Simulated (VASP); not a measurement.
Write the native input for VASP 6.6.1 that does the following.

| Property | Result |
| --- | --- |
| Task | single point |
| Functional | PBE |
| Potentials or basis | VASP PAW PBE potentials, release 64 (Pt, Sb) |
| Cutoff | 520 eV |
| k mesh | 4 × 4 × 4 |
| Occupations | fermi-dirac, width 0.05 eV |
| Spin | no spin polarisation |
| Dipole correction | no |
| Further INCAR settings | ALGO = Normal; EDIFF = 1e-06; NBANDS = 52 |

The structure of Sb2Pt lies in POSCAR:

```
Sb2Pt
1.0
    6.5565917835      0.0000000000      0.0000000000
    0.0000000000      6.5565917835      0.0000000000
    0.0000000000      0.0000000000      6.5565917835
Pt Sb
4 8
Direct
    0.0000000000      0.5000000000      0.5000000000
    0.5000000000      0.5000000000      0.0000000000
    0.5000000000      0.0000000000      0.5000000000
    0.0000000000      0.0000000000      0.0000000000
    0.3749055607      0.1250944393      0.8749055607
    0.1250944393      0.8749055607      0.3749055607
    0.8749055607      0.3749055607      0.1250944393
    0.6250944393      0.6250944393      0.6250944393
    0.6250944393      0.8749055607      0.1250944393
    0.8749055607      0.1250944393      0.6250944393
    0.1250944393      0.6250944393      0.8749055607
    0.3749055607      0.3749055607      0.3749055607
```

The input as run:

INCAR

```
SYSTEM = Sb2Pt
ALGO = Normal ; EDIFF = 1E-6
ENCUT = 520 ; GGA = PE
ISIF = 2 ; ISMEAR = -1
LASPH = .TRUE. ; LCHARG = .FALSE.
LREAL = .FALSE. ; LWAVE = .FALSE.
NBANDS = 52 ; NELM = 100
PREC = Accurate ; SIGMA = 0.05
```

KPOINTS

```
k-points
0
G
  4 4 4
  0 0 0
```

Potentials or basis: VASP PAW PBE potentials, release 64 (Pt, Sb).

Command:

```console
$ cat potpaw_PBE.64/Pt/POTCAR potpaw_PBE.64/Sb/POTCAR > POTCAR
$ mpirun -np 1 vasp_std > vasp.out
```

It gave:

- Pressure: -0.3 GPa
- Largest force: 0.026 eV/Å
- Band gap on the k mesh: zero (bands 40 and 41 overlap by 0.26 eV)

Caveat: spin-orbit coupling is left out, which moves the levels of the heavy elements.

Wall time 110 s on 1 thread of AMD EPYC 9R45 96-Core Processor (Zen 5), with other jobs on the host, peak memory 0.37 GiB.
